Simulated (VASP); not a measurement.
Here is a VASP 6.6.1 calculation.

Contents of INCAR:

```
SYSTEM = Al6W
PREC = Accurate
ENCUT = 500
EDIFF = 1E-6
ISMEAR = 0
SIGMA = 0.2
LREAL = .False.
LASPH = .True.
NELM = 120
ALGO = Normal
ISIF = 2
LWAVE = .False.
LCHARG = .False.
GGA = PE
NBANDS = 25
GGA_COMPAT = .False.
```

The input KPOINTS:

```
regular mesh
0
Gamma
  3 3 4
  0 0 0
```

Contents of POSCAR:

```
Al6W
1.0
    7.0003106752      0.0000000034      0.0000000000
   -3.5001553406      6.0624468774      0.0000000000
    0.0000000000      0.0000000000      2.7786611080
Al W
6 1
Direct
    0.7237025833      0.5850245909      0.5000000000
    0.4149754091      0.1386779924      0.5000000000
    0.8613220076      0.2762974167      0.5000000000
    0.2762974167      0.4149754091      0.5000000000
    0.5850245909      0.8613220076      0.5000000000
    0.1386779924      0.7237025833      0.5000000000
    0.0000000000      0.0000000000      0.0000000000
```

Potentials or basis: VASP PAW PBE potentials, release 64 (Al, W_sv).

Run with:

```bash
$ cat potpaw_PBE.64/Al/POTCAR potpaw_PBE.64/W_sv/POTCAR > POTCAR
$ mpirun -np 1 vasp_std > vasp.out
```

**Question.** Estimate the largest force.

**Answer.** 0.014 eV/Å.

**Question.** Estimate the pressure.

**Answer.** 0.3 GPa.

**Question.** Predict the band gap on the k mesh.

**Answer.** Zero (bands 16 and 17 overlap by 2.73 eV).

Stress tensor (GPa, compression positive):
```
 0.46  0.00  0.00
 0.00  0.46  0.00
 0.00  0.00 -0.13
```

Caveat: the k points lie up to 0.57 Å⁻¹ apart, too coarse for converged energies and pressures of a metal; spin-orbit coupling is left out, which moves the levels of the heavy elements.

Timing: the PBE single point behind this (7 atoms in its input) needed 37 s on one MPI rank of Intel Xeon (Emerald Rapids). The host was shared with other jobs, which can slow a run.
